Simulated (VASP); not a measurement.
Crystal: V.

```
V
1.0
     2.60429    0.00000    0.00000
    -1.30215    2.25538    0.00000
     0.00000    0.00000    4.72334
V
2
Direct
  0.33333 0.66667 0.25000
  0.66667 0.33333 0.75000
```

This isn't the form of V at room conditions, which is bcc.

| Quantity | Value |
| --- | --- |
| Program | VASP 6.6.1 |
| Task | relaxation of cell and atoms |
| Functional | PBE |
| Dispersion | D4 |
| Potentials or basis | VASP PAW PBE potentials, release 64 (V_sv) |
| Cutoff | 600 eV |
| k mesh | 12 × 12 × 6 |
| Occupations | fermi-dirac, width 0.05 eV |
| Spin | collinear spin, ferromagnetic start |
| Starting moments | [2.0, 2.0] μB |

At the start: pressure -3.9 GPa; volume 13.87 Å³/atom.

Where does the relaxation end?

Over 5 steps the energy falls by 4.1 meV/atom and the volume is 13.55 Å³/atom (-2.3 %); space group P6_3/mmc (No. 194, to 0.1 Å) before and after; moment 0.00 μB per cell.

The path:
| step | energy change (eV) | largest force (eV/Å) | pressure (GPa) | volume (Å³) |
| --- | --- | --- | --- | --- |
| 1 | 0.0000 | 0.0000 | -3.93 | 27.74 |
| 2 | 0.0031 | 0.0000 | 5.11 | 26.40 |
| 3 | -0.0080 | 0.0000 | 0.01 | 27.11 |
| 4 | -0.0080 | 0.0000 | 0.15 | 27.10 |
| 5 | -0.0082 | 0.0000 | 0.07 | 27.11 |

Final structure:
```cif
data_structure
_symmetry_space_group_name_H-M 'P 1'
_symmetry_Int_Tables_number 1
_cell_length_a 2.5885
_cell_length_b 2.5885
_cell_length_c 4.6711
_cell_angle_alpha 90.000
_cell_angle_beta 90.000
_cell_angle_gamma 120.000
_cell_volume 27.11
loop_
_atom_site_label
_atom_site_type_symbol
_atom_site_fract_x
_atom_site_fract_y
_atom_site_fract_z
_atom_site_occupancy
V1 V 0.33333 0.66667 0.25000 1
V2 V 0.66667 0.33333 0.75000 1
```

Caveat: the moments typed at the start vanished in this run.

Cost: the PBE+D4 cell relaxation behind this (2 atoms in its input) took 2.4 min (wall time) on one MPI rank of Intel Xeon Platinum 8488C (Sapphire Rapids). Command: `mpirun -np 1 vasp_std > vasp.out`. The host was shared, so the time is rough.
